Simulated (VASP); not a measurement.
Cs7In2Sb2Cl24 (a cell with a defect), 35 atoms in the cell. The cell holds a defect, 35 atoms: a = 11.074 Å, b = 11.074 Å, c = 10.886 Å, α = 90.00°, β = 90.00°, γ = 90.00°. 

| Property | Result |
| --- | --- |
| Program | VASP 6.6.1 |
| Task | single point |
| Functional | PBEsol |
| Potentials or basis | VASP PAW PBE potentials, release 64 (Cs_sv, In_d, Sb, Cl) |
| Cutoff | 400 eV |
| k mesh | 1 × 1 × 1 |
| Occupations | fermi-dirac, width 0.05 eV |
| Spin | no spin polarisation |
| Dipole correction | no |
| Further INCAR settings | LREAL = Auto; ALGO = Normal; EDIFF = 1e-06; NBANDS = 156 |

Potentials or basis: VASP PAW PBE potentials, release 64 (Cs_sv, In_d, Sb, Cl).

The run is started by

```sh
$ cat potpaw_PBE.64/Cs_sv/POTCAR potpaw_PBE.64/In_d/POTCAR potpaw_PBE.64/Sb/POTCAR potpaw_PBE.64/Cl/POTCAR > POTCAR
$ mpirun -np 1 vasp_gam > vasp.out
```

Hardware: 1 thread of Intel(R) Xeon(R) Platinum 8259CL CPU @ 2.50GHz (Skylake/Cascade Lake), on a shared host.

Question: How long does it take, and how much memory?

Answer: Wall time 5.5 min on 1 thread of Intel(R) Xeon(R) Platinum 8259CL CPU @ 2.50GHz (Skylake/Cascade Lake), with other jobs on the host, peak memory 0.75 GiB. Counts: scf iterations 23, k points 1.
